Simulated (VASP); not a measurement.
# Fe (Fm-3m) in VASP: further runs

Runs on Fe. Level: revPBE. Tasks: single point.

Program: VASP 6.6.1. These are calculated values, not measurements. Logs are shortened: lines on timing, memory, paths and dates and some standing lists are left out, and cuts for length are marked.

**1. The cell of the first run**

It takes space group Fm-3m (No. 225, cubic). The conventional cell has a = 3.324 Å, b = 3.324 Å, c = 3.324 Å, α = 90.00°, β = 90.00°, γ = 90.00°. Within 3.1 Å of Fe (site symmetry m-3m) lie 12 Fe at 2.35 Å.

**2. Single point, revPBE (volume scaled by 0.88)**

The input, INCAR:

```
SYSTEM = Fe
PREC = Accurate
ENCUT = 520
EDIFF = 1E-7
ISMEAR = -1
SIGMA = 0.1
LREAL = .False.
LASPH = .True.
NELM = 60
ALGO = Normal
ISIF = 2
LWAVE = .False.
LCHARG = .False.
GGA = RE
NBANDS = 10
```

The input, KPOINTS:

```
Automatic mesh
0
Gamma
  17 17 17
  0 0 0
```

The input, POSCAR:

```
Fe
1.0
    0.0000000000      1.6620236793      1.6620236793
    1.6620236793      0.0000000000      1.6620236793
    1.6620236793      1.6620236793      0.0000000000
Fe
1
Direct
    0.0000000000      0.0000000000      0.0000000000
```

Potentials or basis: VASP PAW PBE potentials, release 64 (Fe).

On the command line:

```console
$ cat potpaw_PBE.64/Fe/POTCAR > POTCAR
$ mpirun -np 1 vasp_std > vasp.out
```

OUTCAR:

```text
SYSTEM = Fe
   PREC = Accurate
   ENCUT = 520
   EDIFF = 1E-7
   ISMEAR = -1
   LREAL = .False.
   LASPH = .True.
   NELM = 60
   ISIF = 2
   GGA = RE

 ion  position               nearest neighbor table
   1  0.000  0.000  0.000-

  LATTYP: Found a face centered cubic cell.
 ALAT       =     3.3240473586

  Lattice vectors:

 A1 = (   0.0000000000,   1.6620236793,   1.6620236793)
 A2 = (   1.6620236793,   0.0000000000,   1.6620236793)
 A3 = (   1.6620236793,   1.6620236793,   0.0000000000)

Analysis of symmetry for initial positions (statically):
=====================================================================
 Subroutine PRICEL returns:
 Original cell was already a primitive cell.

 Routine SETGRP: Setting up the symmetry group for a
 face centered cubic supercell.

 Subroutine GETGRP returns: Found 48 space group operations
[... 9 lines left out ...]

 Routine SETGRP: Setting up the symmetry group for a
 face centered cubic supercell.

 Subroutine GETGRP returns: Found 48 space group operations
[... 11 lines left out ...]
                                     Primitive cell

  volume of cell :       9.1821

  direct lattice vectors                    reciprocal lattice vectors
     0.000000000  1.662023679  1.662023679    -0.300838072  0.300838072  0.300838072
     1.662023679  0.000000000  1.662023679     0.300838072 -0.300838072  0.300838072
     1.662023679  1.662023679  0.000000000     0.300838072  0.300838072 -0.300838072

  length of vectors
     2.350456428  2.350456428  2.350456428     0.521066826  0.521066826  0.521066826

  position of ions in fractional coordinates (direct lattice)
     0.000000000  0.000000000  0.000000000

  ion indices of the primitive-cell ions
   primitive index   ion index
                 1           1

----------------------------------------------------------------------------------------

 KPOINTS: Automatic mesh

Automatic generation of k-mesh.
 Grid dimensions read from file:
 generate k-points for:   17   17   17

 Generating k-lattice:

  Cartesian coordinates                     Fractional coordinates (reciprocal lattice)
    -0.017696357  0.017696357  0.017696357     0.058823529  0.000000000  0.000000000
     0.017696357 -0.017696357  0.017696357     0.000000000  0.058823529  0.000000000
     0.017696357  0.017696357 -0.017696357     0.000000000  0.000000000  0.058823529

[... 56 lines left out ...]
   EDIFF  = 0.1E-06   stopping-criterion for ELM
   LREAL  =      F    real-space projection
   EDIFFG = 0.1E-05   stopping-criterion for IOM
   NSW    =      0    number of steps for IOM
   IBRION =     -1    ionic relax: 0-MD 1-quasi-New 2-CG
   NFREE  =      0    steps in history (QN), initial steepest desc. (CG)
   ISIF   =      2    stress and relaxation
   ISYM   =      2    0-nonsym 1-usesym 2-fastsym
   POTIM  = 0.5000    time-step for ionic-motion
   TEBEG  =    0.0;   TEEND  =   0.0 temperature during run
   PSTRESS=    0.0 pullay stress
   NELECT =       8.0000    total number of electrons
   NUPDOWN=      -1.0000    fix difference up-down
   EMIN   =  10.00;   EMAX   =-10.00  energy-range for DOS
   EFERMI =   0.00;   METHOD = LEGACY
   ISMEAR =    -1;   SIGMA  =   0.10  broadening in eV -4-tet -1-fermi 0-gaus
   EFERMI_NEDOS =   21; number of points for ismear=-14 and -15
   IALGO  =     38    algorithm
   IMIX   =      4    mixing-type and parameters
     AMIX     =   0.40;   BMIX     =  1.00
     AMIX_MAG =   1.60;   BMIX_MAG =  1.00
  volume/ion in A,a.u.               =       9.18        61.96
  Fermi-wavevector in a.u.,A,eV,Ry     =   1.563595  2.954766 33.263925  2.444829
  Thomas-Fermi vector in A             =   2.666343
   LORBIT       =      0    0 simple, 1 ext, 2 COOP (PROOUT), +10 PAW based schemes
   GGA     = RE    functional components
   LHFCALC =     F    Hartree Fock is set to
   AEXX    =    0.0000 exact exchange contribution
   IVDW    =     0    specifies the selected vdW correction
   LEPSILON=     F    determine dielectric tensor
   LRPA    =     F    only Hartree local field effects (RPA)
 non-spin polarized calculation
  energy-cutoff  :      520.00
  volume of cell :        9.18
 maximum number of plane-waves:       263
 NGX is ok and might be reduce to    18
   NGX =  9   NGY =  9   NGZ =  9

 number of electron       7.9999997 magnetization

 Free energy of the ion-electron system (eV)
  ---------------------------------------------------
  ext. energy  EPLUGINS =         0.00000000
  ---------------------------------------------------
  free energy    TOTEN  =        -7.50628953 eV

  energy without entropy =       -7.45481215  energy(sigma->0) =       -7.48055084

 E-fermi :   8.1867     XC(G=0): -14.3578

 val. band max:        8.1785161304   @ k =   0.2353   0.0000   0.0000
 cond. band min:       8.1935067341   @ k =   0.2941   0.1176   0.0000
 fundamental gap:      0.0149906037
 Fermi energy:         8.1866972124

 k-point     1 :       0.0000    0.0000    0.0000
  band No.  band energies     occupation
      1      -1.2818      2.00000
      2       6.2795      2.00000
      3       6.2795      2.00000
      4       6.2795      2.00000
      5       8.1016      1.40146
      6       8.1016      1.40146
      7      32.3789      0.00000
      8      38.7226      0.00000
      9      38.7226      0.00000
     10      38.7226      0.00000
[... 287 lines left out ...]
 k-point    24 :      -0.1176    0.0588    0.0000
  band No.  band energies     occupation
      1      -0.2947      2.00000
      2       5.8912      2.00000
      3       6.5530      2.00000
      4       6.5598      2.00000
      5       7.8345      1.94262
      6       8.1674      1.09600
      7      31.0404      0.00000
      8      33.4993      0.00000
      9      37.2774      0.00000
     10      39.5619      0.00000

 [... further k-points ...]

------------------------ aborting loop because EDIFF is reached ----------------------------------------

  FORCE on cell =-STRESS in cart. coord.  units (eV):
  Direction    XX          YY          ZZ          XY          YZ          ZX
  --------------------------------------------------------------------------------------
  -------------------------------------------------------------------------------------
  Total        2.5911491      2.5911491      2.5911491      0.0000000      0.0000000      0.0000000
  in kB      452.1279586    452.1279586    452.1279586      0.0000000      0.0000000      0.0000000
  external PRESSURE =     452.1279586 kB  Pullay stress =       0.0000000 kB

 VOLUME and BASIS-vectors are now :
 -----------------------------------------------------------------------------
  energy-cutoff  :      520.00
  volume of cell :        9.18
      direct lattice vectors                 reciprocal lattice vectors
     0.000000000  1.662023679  1.662023679    -0.300838072  0.300838072  0.300838072
     1.662023679  0.000000000  1.662023679     0.300838072 -0.300838072  0.300838072
     1.662023679  1.662023679  0.000000000     0.300838072  0.300838072 -0.300838072

 POSITION                                       TOTAL-FORCE (eV/Angst)
 -----------------------------------------------------------------------------------
      0.00000      0.00000      0.00000        -0.000000     -0.000000     -0.000000
 -----------------------------------------------------------------------------------
    total drift:                                0.000000     -0.000000     -0.000000

  FREE ENERGIE OF THE ION-ELECTRON SYSTEM (eV)
  ---------------------------------------------------
  free  energy   TOTEN  =        -7.5062895347 eV

  energy  without entropy=       -7.4548121542  energy(sigma->0) =       -7.48055084
```

Run time: 8.5 s. Hardware: 1 thread of Intel Xeon Platinum 8559C (Emerald Rapids), shared host; peak memory 0.13 GiB.

Results:

```yaml
Free_energy: -7.5063 eV
Pressure: 45.2 GPa
Band_gap_on_the_k_mesh: zero (band 4 reaches 9.64 eV, above the bottom of band 5 at 7.29 eV)
```

Caveat: the cell differs from its parent crystal (volume scaled by 0.88); the PAW data sets were made with another functional, which shifts forces and pressure a little; the run has no spin polarisation.

**3. Single point, revPBE (volume scaled by 0.92)**

The input, INCAR:

```
SYSTEM = Fe
PREC = Accurate ; ENCUT = 520
EDIFF = 1E-6 ; ISMEAR = -1
SIGMA = 0.1 ; LREAL = .FALSE.
LASPH = .TRUE. ; NELM = 100
ALGO = Normal ; ISIF = 2
LWAVE = .FALSE. ; LCHARG = .TRUE.
GGA = RE ; LELF = .TRUE.
LVHAR = .TRUE. ; NBANDS = 10
```

The input, KPOINTS:

```
Automatic mesh
0
G
  17 17 17
  0 0 0
```

The input, POSCAR:

```
Fe
1.0
    0.0000000000      1.6868336606      1.6868336606
    1.6868336606      0.0000000000      1.6868336606
    1.6868336606      1.6868336606      0.0000000000
Fe
1
Direct
    0.0000000000      0.0000000000      0.0000000000
```

Potentials or basis: VASP PAW PBE potentials, release 64 (Fe).

On the command line:

```console
$ cat potpaw_PBE.64/Fe/POTCAR > POTCAR
$ mpirun -np 1 vasp_std > vasp.out
```

It took 7.8 s on 1 thread of Intel Xeon Platinum 8559C (Emerald Rapids), shared host; peak memory 0.13 GiB.

Results (log left out):

```yaml
Free_energy: -7.5986 eV
Pressure: 26.4 GPa
Band_gap_on_the_k_mesh: zero (band 4 reaches 9.00 eV, above the bottom of band 5 at 6.81 eV)
```

Levels at points of the mesh, in eV from the Fermi level:
| k point | band 2 | band 3 | band 4 | band 5 | band 6 | band 7 |
| --- | --- | --- | --- | --- | --- | --- |
| (0.00, 0.00, 0.00) | -1.79 | -1.79 | -1.79 | -0.08 | -0.08 | 23.82 |

Caveat: the cell differs from its parent crystal (volume scaled by 0.92); the PAW data sets were made with another functional, which shifts forces and pressure a little; the run has no spin polarisation.

**4. Single point, revPBE (volume scaled by 0.96)**

The input, INCAR:

```
SYSTEM = Fe
PREC = Accurate
ENCUT = 520
EDIFF = 1E-7
ISMEAR = -1
SIGMA = 0.1
LREAL = .FALSE.
LASPH = .TRUE.
NELM = 80
ALGO = Normal
ISIF = 2
LWAVE = .FALSE.
LCHARG = .FALSE.
GGA = RE
NBANDS = 10
```

KPOINTS is that of step 3.

The input, POSCAR:

```
Fe
1.0
    0.0000000000      1.7109345405      1.7109345405
    1.7109345405      0.0000000000      1.7109345405
    1.7109345405      1.7109345405      0.0000000000
Fe
1
Direct
    0.0000000000      0.0000000000      0.0000000000
```

On the command line:

```console
$ cat potpaw_PBE.64/Fe/POTCAR > POTCAR
$ mpirun -np 1 vasp_std > vasp.out
```

Wall time 8.4 s (1 thread of Intel Xeon Platinum 8559C (Emerald Rapids), shared host); peak memory 0.13 GiB.

It converged, with:

- Free energy: -7.6472 eV
- Pressure: 11.5 GPa
- Band gap on the k mesh: zero (band 4 reaches 8.41 eV, above the bottom of band 5 at 6.36 eV)

Levels at points of the mesh, in eV from the Fermi level:
| k point | band 2 | band 3 | band 4 | band 5 | band 6 | band 7 |
| --- | --- | --- | --- | --- | --- | --- |
| (0.00, 0.00, 0.00) | -1.68 | -1.68 | -1.68 | -0.08 | -0.08 | 23.46 |

Caveat: the cell differs from its parent crystal (volume scaled by 0.96); the PAW data sets were made with another functional, which shifts forces and pressure a little; the run has no spin polarisation. Spin polarisation is off, so any magnetic state and its effect on volume and gap are missing.

**5. Single point, revPBE**

This run uses another cell than the first one, of 10.43 Å³/atom, 1.136 times its volume.

The input, INCAR:

```
SYSTEM = Fe
  PREC = Accurate
  ENCUT = 520
  EDIFF = 1E-6
  ISMEAR = -1
  SIGMA = 0.1
  LREAL = .FALSE.
  LASPH = .TRUE.
  NELM = 100
  ALGO = Normal
  ISIF = 2
  LWAVE = .FALSE.
  LCHARG = .FALSE.
  GGA = RE
  NBANDS = 10
```

The input, KPOINTS:

```
regular mesh
0
G
  17 17 17
  0 0 0
```

The input, POSCAR:

```
Fe
1.0
    0.0000000000      1.7343749128      1.7343749128
    1.7343749128      0.0000000000      1.7343749128
    1.7343749128      1.7343749128      0.0000000000
Fe
1
Direct
    0.0000000000      0.0000000000      0.0000000000
```

On the command line:

```console
$ cat potpaw_PBE.64/Fe/POTCAR > POTCAR
$ mpirun -np 1 vasp_std > vasp.out
```

It took 7.6 s on 1 thread of Intel Xeon Platinum 8559C (Emerald Rapids), shared host; peak memory 0.13 GiB.

Results (log left out):

- Free energy: -7.6609 eV
- Pressure: -0.4 GPa
- Band gap on the k mesh: zero (band 4 reaches 7.88 eV, above the bottom of band 5 at 5.94 eV)

Levels at points of the mesh, in eV from the Fermi level:
```
           k point  band 1  band 2  band 3  band 4  band 5  band 6  band 7  band 8
(0.00, 0.00, 0.00)   -8.73   -1.58   -1.58   -1.58   -0.08   -0.08   23.12   28.52
```

Caveat: the PAW data sets were made with another functional, which shifts forces and pressure a little; the run has no spin polarisation.

**6. Summary**

```tsv
cell	gap on the mesh (eV)	pressure (GPa)
a = 2.350 Å, angles 60.0°, 1 atom	none	45.2
a = 2.386 Å, angles 60.0°, 1 atom	none	26.4
a = 2.420 Å, angles 60.0°, 1 atom	none	11.5
a = 2.453 Å, angles 60.0°, 1 atom	none	-0.4
```

Alike in all rows: task single point; level revPBE; potentials or basis VASP PAW PBE potentials, release 64 (Fe); no spin polarisation; k mesh 17 × 17 × 17; cutoff (eV) 520; smearing fermi-dirac 0.1 eV.

Caveats: the PAW data sets were made with another functional, which shifts forces and pressure a little; the run has no spin polarisation.

Absolute energies hang on the potentials; compare differences alone.
